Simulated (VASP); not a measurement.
Write the native input for VASP 6.6.1 that does the following.

```yaml
Task: single point
Functional: PBE
Potentials_or_basis: VASP PAW PBE potentials, release 64 (Si, Ge_d)
Cutoff: 410 eV
k_mesh: 12 × 12 × 1
Occupations: gaussian, width 0.1 eV
Spin: no spin polarisation
Dipole_correction: yes
Further_INCAR_settings: ALGO = Normal; EDIFF = 1e-06; NBANDS = 16; NELMDL = -8
```

The structure of SiGe lies in POSCAR:

```
SiGe
1.0
    3.8450000000      0.0000000000      0.0000000000
   -1.9225000000      3.3298676776      0.0000000000
    0.0000000000      0.0000000000     28.0000000000
Si Ge
1 1
Direct
    0.3333333333      0.6666666667      0.5101964286
    0.6666666667      0.3333333333      0.4898035714
```

The input as run:

INCAR

```
SYSTEM = SiGe
ALGO = Normal
DIPOL = 0.5 0.5 0.500
EDIFF = 1E-6
ENCUT = 410
GGA = PE
GGA_COMPAT = .False.
IDIPOL = 3
ISIF = 2
ISMEAR = 0
LASPH = .True.
LCHARG = .False.
LDIPOL = .True.
LREAL = .False.
LWAVE = .False.
NBANDS = 16
NELM = 120
NELMDL = -8
PREC = Accurate
SIGMA = 0.1
```

KPOINTS

```
k-points
0
Gamma
  12 12 1
  0 0 0
```

Potentials or basis: VASP PAW PBE potentials, release 64 (Si, Ge_d).

Command:

```bash
$ cat potpaw_PBE.64/Si/POTCAR potpaw_PBE.64/Ge_d/POTCAR > POTCAR
$ mpirun -np 1 vasp_std > vasp.out
```

It gave:

```yaml
Largest_force: 0.180 eV/Å
Band_gap_on_the_k_mesh: 0.01 eV
```

Caveat: semilocal functionals underestimate gaps, and a narrow one can read as zero.

Run time: 4.1 min on 1 thread of Intel Xeon 8481C, with other jobs on the host, peak memory 0.41 GiB.
